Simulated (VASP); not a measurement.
# Ru (P6_3/mmc) in VASP: a series of runs

Runs on Ru. Level: PBE. Tasks: relaxation of shape and atoms at fixed volume.

All numbers are computed with VASP 6.6.1; they aren't measurements. Logs are shortened: lines on timing, memory, paths and dates and some standing lists are left out, and cuts for length are marked.

### 1 The cell of the first run

It takes space group P6_3/mmc (No. 194, hexagonal). The conventional cell has a = 2.777 Å, b = 2.777 Å, c = 4.372 Å, α = 90.00°, β = 90.00°, γ = 120.00°. Within 3.6 Å of Ru (site symmetry -6m2) lie 12 Ru at 2.71 to 2.78 Å.

### 2 Relaxation of shape and atoms at fixed volume, PBE (14.59 Å³/atom)

Contents of INCAR:

```
  ALGO = Normal
  EDIFF = 1E-7
  EDIFFG = -0.01
  ENCUT = 500
  GGA = PE
  GGA_COMPAT = False
  IBRION = 2
  ISIF = 4
  ISMEAR = 0
  LASPH = True
  LCHARG = False
  LREAL = False
  LWAVE = False
  NELM = 120
  NELMIN = 4
  NSW = 50
  PREC = Accurate
  SIGMA = 0.1
```

Contents of KPOINTS:

```
k-points
0
Gamma
  24 24 14
```

Contents of POSCAR:

```
Ru
1.0
    2.7765263835      0.0000000000      0.0000000000
   -1.3882631917      2.4045423824      0.0000000000
    0.0000000000      0.0000000000      4.3717655124
Ru
2
Direct
    0.3333333333      0.6666666667      0.2500000000
    0.6666666667      0.3333333333      0.7500000000
```

Potentials or basis: VASP PAW PBE potentials, release 64 (Ru_pv).

Launch:

```bash
> cat potpaw_PBE.64/Ru_pv/POTCAR > POTCAR
> mpirun -np 1 vasp_std > vasp.out
```

OUTCAR:

```text
EDIFF = 1E-7
   EDIFFG = -0.01
   ENCUT = 500
   GGA = PE
   IBRION = 2
   ISIF = 4
   ISMEAR = 0
   LASPH = True
   LREAL = False
   NELM = 120
   NELMIN = 4
   NSW = 50
   PREC = Accurate

 ion  position               nearest neighbor table
   1  0.333  0.667  0.250-   2 2.71   2 2.71   2 2.71   2 2.71   2 2.71   2 2.71
   2  0.667  0.333  0.750-   1 2.71   1 2.71   1 2.71   1 2.71   1 2.71   1 2.71

  LATTYP: Found a hexagonal cell.
 ALAT       =     2.7765263835
 C/A-ratio  =     1.5745449200

  Lattice vectors:

 A1 = (   2.7765263835,   0.0000000000,   0.0000000000)
 A2 = (  -1.3882631917,   2.4045423824,   0.0000000000)
 A3 = (   0.0000000000,   0.0000000000,   4.3717655124)

Analysis of symmetry for initial positions (statically):
=====================================================================
 Subroutine PRICEL returns:
 Original cell was already a primitive cell.

 Routine SETGRP: Setting up the symmetry group for a
 hexagonal supercell.

 Subroutine GETGRP returns: Found 24 space group operations
 (whereof 12 operations were pure point group operations)
 out of a pool of 24 trial point group operations.

The static configuration has the point symmetry D_3d.
 The point group associated with its full space group is D_6h.

Analysis of symmetry for dynamics (positions and initial velocities):
=====================================================================
 Subroutine PRICEL returns:
 Original cell was already a primitive cell.

 Routine SETGRP: Setting up the symmetry group for a
 hexagonal supercell.

 Subroutine GETGRP returns: Found 24 space group operations
 (whereof 12 operations were pure point group operations)
 out of a pool of 24 trial point group operations.

The dynamic configuration has the point symmetry D_3d.
 The point group associated with its full space group is D_6h.

 Subroutine INISYM returns: Found 24 space group operations
 (whereof 12 operations are pure point group operations),
 and found     1 'primitive' translations

----------------------------------------------------------------------------------------

                                     Primitive cell

  volume of cell :      29.1871

  direct lattice vectors                    reciprocal lattice vectors
     2.776526383  0.000000000  0.000000000     0.360162254  0.207939774  0.000000000
    -1.388263192  2.404542382  0.000000000     0.000000000  0.415879548  0.000000000
     0.000000000  0.000000000  4.371765512     0.000000000  0.000000000  0.228740539

  length of vectors
     2.776526383  2.776526383  4.371765512     0.415879548  0.415879548  0.228740539

  position of ions in fractional coordinates (direct lattice)
     0.333333333  0.666666667  0.250000000
     0.666666667  0.333333333  0.750000000

  ion indices of the primitive-cell ions
   primitive index   ion index
                 1           1
                 2           2

----------------------------------------------------------------------------------------

 KPOINTS: k-points

Automatic generation of k-mesh.
 Grid dimensions read from file:
 generate k-points for:   24   24   14

 Generating k-lattice:

  Cartesian coordinates                     Fractional coordinates (reciprocal lattice)
     0.015006761  0.008664157  0.000000000     0.041666667  0.000000000  0.000000000
     0.000000000  0.017328315  0.000000000     0.000000000  0.041666667  0.000000000
     0.000000000  0.000000000  0.016338610     0.000000000  0.000000000  0.071428571

  Length of vectors
     0.017328315  0.017328315  0.016338610

  Shift w.r.t. Gamma in fractional coordinates (k-lattice)
     0.000000000  0.000000000  0.000000000

 Subroutine IBZKPT returns following result:
 ===========================================

 Found    488 irreducible k-points:

 Following reciprocal coordinates:
            Coordinates               Weight
  0.000000  0.000000  0.000000      1.000000
  0.041667  0.000000  0.000000      6.000000
  0.083333 -0.000000  0.000000      6.000000
  0.125000  0.000000  0.000000      6.000000
  0.166667 -0.000000  0.000000      6.000000
  0.208333  0.000000  0.000000      6.000000
[... 16 lines left out ...]
  0.416667  0.041667  0.000000     12.000000
  0.458333  0.041667  0.000000     12.000000
 [... further k-points ...]
   k-points           NKPTS =    488   k-points in BZ     NKDIM =    488   number of bands    NBANDS=     18
   number of dos      NEDOS =    301   number of ions     NIONS =      2
   total plane-waves  NPLWV =  12800
   dimension x,y,z NGX =    20 NGY =   20 NGZ =   32
   dimension x,y,z NGXF=    40 NGYF=   40 NGZF=   64
   ions per type =               2
   NGX,Y,Z   is equivalent  to a cutoff of  11.98, 11.98, 12.17 a.u.
   NGXF,Y,Z  is equivalent  to a cutoff of  23.95, 23.95, 24.34 a.u.
 SYSTEM =  unknown system
   PREC   = accura    normal or accurate (medium, high low for compatibility)
   ISTART =      0    job   : 0-new  1-cont  2-samecut
   ICHARG =      2    charge: 1-file 2-atom 10-const
   ISPIN  =      1    spin polarized calculation?
   LNONCOLLINEAR =      F non collinear calculations
   LSORBIT =      F    spin-orbit coupling
   LASPH  =      T    aspherical Exc in radial PAW
   ENCUT  =  500.0 eV  36.75 Ry    6.06 a.u.   5.06  5.06  7.97*2*pi/ulx,y,z
   NELM   =    120;   NELMIN=  4; NELMDL= -5     # of ELM steps
   EDIFF  = 0.1E-06   stopping-criterion for ELM
   LREAL  =      F    real-space projection
   EDIFFG = -.1E-01   stopping-criterion for IOM
   NSW    =     50    number of steps for IOM
   IBRION =      2    ionic relax: 0-MD 1-quasi-New 2-CG
   NFREE  =      1    steps in history (QN), initial steepest desc. (CG)
   ISIF   =      4    stress and relaxation
   ISYM   =      2    0-nonsym 1-usesym 2-fastsym
   POTIM  = 0.5000    time-step for ionic-motion
   TEBEG  =    0.0;   TEEND  =   0.0 temperature during run
   PSTRESS=    0.0 pullay stress
   NELECT =      28.0000    total number of electrons
   NUPDOWN=      -1.0000    fix difference up-down
   EMIN   =  10.00;   EMAX   =-10.00  energy-range for DOS
   EFERMI =   0.00;   METHOD = LEGACY
   ISMEAR =     0;   SIGMA  =   0.10  broadening in eV -4-tet -1-fermi 0-gaus
   EFERMI_NEDOS =   21; number of points for ismear=-14 and -15
   IALGO  =     38    algorithm
   IMIX   =      4    mixing-type and parameters
     AMIX     =   0.40;   BMIX     =  1.00
     AMIX_MAG =   1.60;   BMIX_MAG =  1.00
  volume/ion in A,a.u.               =      14.59        98.48
  Fermi-wavevector in a.u.,A,eV,Ry     =   1.614596  3.051144 35.469293  2.606919
  Thomas-Fermi vector in A             =   2.709479
   LORBIT       =      0    0 simple, 1 ext, 2 COOP (PROOUT), +10 PAW based schemes
   GGA     = PE    functional components
   LHFCALC =     F    Hartree Fock is set to
   AEXX    =    0.0000 exact exchange contribution
   IVDW    =     0    specifies the selected vdW correction
   LEPSILON=     F    determine dielectric tensor
   LRPA    =     F    only Hartree local field effects (RPA)
 conjugate gradient relaxation of ions
 non-spin polarized calculation
 Gauss-broadening in eV      SIGMA  =   0.10
  energy-cutoff  :      500.00
  volume of cell :       29.19
 maximum number of plane-waves:       758
   NGX = 11   NGY = 11   NGZ = 15

--------------------------------------- Ionic step        1  -------------------------------------------

 number of electron      27.9999997 magnetization

 Free energy of the ion-electron system (eV)
  ---------------------------------------------------
  ext. energy  EPLUGINS =         0.00000000
  ---------------------------------------------------
  free energy    TOTEN  =       -18.38420947 eV

  energy without entropy =      -18.37302462  energy(sigma->0) =      -18.37861705

------------------------ aborting loop because EDIFF is reached ----------------------------------------

  FORCE on cell =-STRESS in cart. coord.  units (eV):
  Direction    XX          YY          ZZ          XY          YZ          ZX
  --------------------------------------------------------------------------------------
  -------------------------------------------------------------------------------------
  Total       -2.8555015     -2.8555015     -2.9526961     -0.0000000      0.0000000     -0.0000000
  in kB     -156.7479540   -156.7479540   -162.0832883     -0.0000000      0.0000000     -0.0000000
  external PRESSURE =    -158.5263988 kB  Pullay stress =       0.0000000 kB
[... 57 lines left out ...]
  energy  without entropy=      -18.3731166835  energy(sigma->0) =      -18.37868072

--------------------------------------- Ionic step        3  -------------------------------------------

 number of electron      27.9999998 magnetization

 Free energy of the ion-electron system (eV)
  ---------------------------------------------------
  ext. energy  EPLUGINS =         0.00000000
  ---------------------------------------------------
  free energy    TOTEN  =       -18.38425905 eV

  energy without entropy =      -18.37311066  energy(sigma->0) =      -18.37868485

 E-fermi :  11.5721     XC(G=0): -13.6755

 val. band max:       11.5698291051   @ k =   0.2917   0.0000   0.1429
 cond. band min:      11.5765348169   @ k =   0.3333   0.2083   0.2857
 fundamental gap:      0.0067057119
 Fermi energy:        11.5720591069

 k-point     1 :       0.0000    0.0000    0.0000
  band No.  band energies     occupation
      1     -31.8361      2.00000
      2     -31.1036      2.00000
      3     -31.1036      2.00000
      4     -30.9632      2.00000
      5     -30.9632      2.00000
      6     -30.9244      2.00000
[... 10 lines left out ...]
     17      12.6217      0.00000
     18      12.8689      0.00000
[... 466 lines left out ...]
      2     -31.5152      2.00000
      3     -31.4569      2.00000
      4     -31.2875      2.00000
      5     -31.1601      2.00000
      6     -31.0600      2.00000
[... 10 lines left out ...]
     17      15.1381      0.00000
     18      17.3931      0.00000

 [... further k-points ...]

------------------------ aborting loop because EDIFF is reached ----------------------------------------

  FORCE on cell =-STRESS in cart. coord.  units (eV):
  Direction    XX          YY          ZZ          XY          YZ          ZX
  --------------------------------------------------------------------------------------
  -------------------------------------------------------------------------------------
  Total       -2.8825641     -2.8825641     -2.8859301     -0.0000000      0.0000000      0.0000000
  in kB     -158.2335097   -158.2335097   -158.4182803     -0.0000000      0.0000000      0.0000000
  external PRESSURE =    -158.2950999 kB  Pullay stress =       0.0000000 kB
[... 17 lines left out ...]
  FREE ENERGIE OF THE ION-ELECTRON SYSTEM (eV)
  ---------------------------------------------------
  free  energy   TOTEN  =       -18.3842590467 eV

  energy  without entropy=      -18.3731106618  energy(sigma->0) =      -18.37868485

 reached required accuracy - stopping structural energy minimisation
```

Wall time 4.1 min (1 thread of Oxide Virtual Turin-like, shared host); peak memory 0.27 GiB.

Results:

```
Free energy               : -18.3843 eV
Energy gained by relaxing : 0.0 meV/atom
Ionic steps               : 3
Pressure after relaxing   : -15.8 GPa
Band gap on the k mesh    : zero (bands 14 and 15 overlap by 2.83 eV)
```

Final structure:
```cif
data_structure
_symmetry_space_group_name_H-M 'P 1'
_symmetry_Int_Tables_number 1
_cell_length_a 2.7779
_cell_length_b 2.7779
_cell_length_c 4.3673
_cell_angle_alpha 90.000
_cell_angle_beta 90.000
_cell_angle_gamma 120.000
_cell_volume 29.19
loop_
_atom_site_label
_atom_site_type_symbol
_atom_site_fract_x
_atom_site_fract_y
_atom_site_fract_z
_atom_site_occupancy
Ru1 Ru 0.33333 0.66667 0.25000 1
Ru2 Ru 0.66667 0.33333 0.75000 1
```

Levels at points of the mesh, in eV from the Fermi level:
| k point | band 12 | band 13 | band 14 | band 15 | band 16 | band 17 |
| --- | --- | --- | --- | --- | --- | --- |
| (0.00, 0.00, 0.00) | -1.72 | -1.72 | -1.30 | -1.30 | 1.05 | 1.05 |
| (0.50, 0.00, 0.00) | -1.69 | -1.36 | 1.21 | 1.59 | 1.71 | 3.67 |
| (0.00, 0.00, 0.50) | -2.50 | -2.45 | -2.45 | 0.47 | 0.47 | 0.47 |
| (0.50, 0.00, 0.50) | -0.97 | 0.40 | 0.40 | 1.45 | 1.45 | 3.12 |

### 3 Relaxation of shape and atoms at fixed volume, PBE (15.01 Å³/atom)

This run uses another cell than the first one, of 15.01 Å³/atom.

Contents of INCAR:

```
ALGO     = Normal         # electronic algorithm
EDIFF    = 1E-7           # SCF threshold, eV
EDIFFG   = -0.01          # ionic threshold
ENCUT    = 500            # plane-wave cutoff, eV
GGA      = PE             # functional
GGA_COMPAT= False        
IBRION   = 2              # ionic algorithm
ISIF     = 4              # what is computed and relaxed
ISMEAR   = 0              # smearing method
LASPH    = True           # aspherical terms in the spheres
LCHARG   = False          # write CHGCAR
LREAL    = False          # projectors in reciprocal space
LWAVE    = False          # write WAVECAR
NELM     = 120            # most SCF steps
NELMIN   = 4            
NSW      = 50             # ionic steps
PREC     = Accurate       # precision mode
SIGMA    = 0.1            # smearing width, eV
```

KPOINTS is that of step 2.

Contents of POSCAR:

```
Ru
1.0
    2.8039144001      0.0000000000      0.0000000000
   -1.4019572000      2.4282611006      0.0000000000
    0.0000000000      0.0000000000      4.4081016388
Ru
2
Direct
    0.3333333333      0.6666666667      0.2500000000
    0.6666666667      0.3333333333      0.7500000000
```

Potentials or basis: VASP PAW PBE potentials, release 64 (Ru_pv).

Launch:

```bash
> cat potpaw_PBE.64/Ru_pv/POTCAR > POTCAR
> mpirun -np 1 vasp_std > vasp.out
```

OUTCAR:

```text
EDIFF = 1E-7
   EDIFFG = -0.01
   ENCUT = 500
   GGA = PE
   IBRION = 2
   ISIF = 4
   ISMEAR = 0
   LASPH = True
   LREAL = False
   NELM = 120
   NELMIN = 4
   NSW = 50
   PREC = Accurate

 ion  position               nearest neighbor table
   1  0.333  0.667  0.250-   2 2.73   2 2.73   2 2.73   2 2.73   2 2.73   2 2.73
   2  0.667  0.333  0.750-   1 2.73   1 2.73   1 2.73   1 2.73   1 2.73   1 2.73

  LATTYP: Found a hexagonal cell.
 ALAT       =     2.8039144001
 C/A-ratio  =     1.5721241842

  Lattice vectors:

 A1 = (   2.8039144001,   0.0000000000,   0.0000000000)
 A2 = (  -1.4019572000,   2.4282611006,   0.0000000000)
 A3 = (   0.0000000000,   0.0000000000,   4.4081016388)

Analysis of symmetry for initial positions (statically):
=====================================================================
 Subroutine PRICEL returns:
 Original cell was already a primitive cell.

 Routine SETGRP: Setting up the symmetry group for a
 hexagonal supercell.

 Subroutine GETGRP returns: Found 24 space group operations
 (whereof 12 operations were pure point group operations)
 out of a pool of 24 trial point group operations.

The static configuration has the point symmetry D_3d.
[... 171 lines left out ...]
  -------------------------------------------------------------------------------------
  Total       -4.0580123     -4.0580123     -4.1528879     -0.0000000     -0.0000000      0.0000000
  in kB     -216.6268114   -216.6268114   -221.6915079     -0.0000000     -0.0000000      0.0000000
  external PRESSURE =    -218.3150436 kB  Pullay stress =       0.0000000 kB
[... 59 lines left out ...]
--------------------------------------- Ionic step        3  -------------------------------------------

 number of electron      27.9999995 magnetization

 Free energy of the ion-electron system (eV)
  ---------------------------------------------------
  ext. energy  EPLUGINS =         0.00000000
  ---------------------------------------------------
  free energy    TOTEN  =       -18.28718459 eV

  energy without entropy =      -18.27566293  energy(sigma->0) =      -18.28142376

 E-fermi :  11.1015     XC(G=0): -13.5062

 val. band max:       11.0901398937   @ k =   0.3333   0.0417   0.2857
 cond. band min:      11.1019050543   @ k =   0.4167   0.0833   0.5000
 fundamental gap:      0.0117651605
 Fermi energy:        11.1015320076

 k-point     1 :       0.0000    0.0000    0.0000
  band No.  band energies     occupation
      1     -32.2194      2.00000
      2     -31.5523      2.00000
      3     -31.5523      2.00000
      4     -31.4227      2.00000
      5     -31.4227      2.00000
      6     -31.3866      2.00000
[... 481 lines left out ...]
      5     -31.6029      2.00000
      6     -31.5101      2.00000
[... 10 lines left out ...]
     17      14.5351      0.00000
     18      16.7278      0.00000

 [... further k-points ...]

------------------------ aborting loop because EDIFF is reached ----------------------------------------

  FORCE on cell =-STRESS in cart. coord.  units (eV):
  Direction    XX          YY          ZZ          XY          YZ          ZX
  --------------------------------------------------------------------------------------
  -------------------------------------------------------------------------------------
  Total       -4.0845211     -4.0845211     -4.0871795     -0.0000000      0.0000000      0.0000000
  in kB     -218.0419178   -218.0419178   -218.1838272     -0.0000000      0.0000000      0.0000000
  external PRESSURE =    -218.0892209 kB  Pullay stress =       0.0000000 kB
[... 17 lines left out ...]
  FREE ENERGIE OF THE ION-ELECTRON SYSTEM (eV)
  ---------------------------------------------------
  free  energy   TOTEN  =       -18.2871845894 eV

  energy  without entropy=      -18.2756629345  energy(sigma->0) =      -18.28142376

 reached required accuracy - stopping structural energy minimisation
```

It took 5 min on 1 thread of Oxide Virtual Turin-like, shared host; peak memory 0.27 GiB.

Results:

```yaml
Free_energy: -18.2872 eV
Energy_gained_by_relaxing: 0.0 meV/atom
Ionic_steps: 3
Pressure_after_relaxing: -21.8 GPa
Band_gap_on_the_k_mesh: zero (bands 14 and 15 overlap by 2.70 eV)
```

Final structure:
```yaml
crystal:
  lattice:
    - [2.80541, 0.00000, 0.00000]
    - [-1.40271, 2.42956, 0.00000]
    - [0.00000, 0.00000, 4.40340]
  atoms:
    - { symbol: Ru, position: [0.33333, 0.66667, 0.25000] }
    - { symbol: Ru, position: [0.66667, 0.33333, 0.75000] }
```
